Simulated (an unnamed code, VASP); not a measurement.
# Two plane-wave programs on Fe3Rh

```
Fe Rh
1.0
     0.00000    2.85904    2.85904
     2.85904    0.00000    2.85904
     2.85904    2.85904    0.00000
Fe Rh
3 1
Direct
  0.75000 0.75000 0.75000
  0.25000 0.25000 0.25000
  0.00000 0.00000 0.00000
  0.50000 0.50000 0.50000
```

Alike in both runs: functional LDA; k mesh 12 × 12 × 12; occupations gaussian, width 0.1 eV; collinear spin.

The unnamed code relaxed the structure, and its values are those at the end. VASP's run is a single point on that final structure, the one shown.

|  | VASP | unnamed code |
| --- | --- | --- |
| version | VASP 6.6.1 | unnamed code |
| potentials or method | VASP PAW LDA potentials, release 64 (Fe, Rh_pv) | scalar-relativistic, plane waves, PAW |
| plane-wave cutoff (eV) | 520 | 420 |
| valence electrons in the cell | 39 | 65 |

|  | VASP | unnamed code | unnamed code less VASP |
| --- | --- | --- | --- |
| gap on the k mesh at the Fermi level (eV) | none | none | - |
| pressure (GPa) | -0.9 | 0.0 | +0.85 |
| net moment per atom (μB) | 2.10 | 2.15 | +0.048 |
| size of the moment on the site where the two differ most (μB) | 2.57 | 2.66 | +0.088 |

LDA's correlation is that of Perdew and Zunger in VASP and of Perdew and Wang (1992) in the unnamed code. Site moments also hang on the region over which each program counts them. A gap of «none» marks a metal or a gap that the smearing closes. VASP's potentials hold 39 valence electrons a cell and the unnamed code's 65, so a difference there can come from the potentials and not from the codes.

Time and hardware:

|  | unnamed code | VASP |
| --- | --- | --- |
| wall time | 177 s | not given |
| run on | 1 thread | 1 core |
| processor | Arm Neoverse V1 | Intel Xeon Platinum 8488C (Sapphire Rapids) |
| launch command | `dft run input.yaml --threads 1 --pin off --max-ram 2560MiB --backend cpu --events-out ev --progress --plain --runs-dir out` | `mpirun -np 1 vasp_std > vasp.out` |

Each time is that of a single run on a shared host, so it is rough. The unnamed code's time covers its whole relaxation, of 7 steps. The unnamed code was a development build.
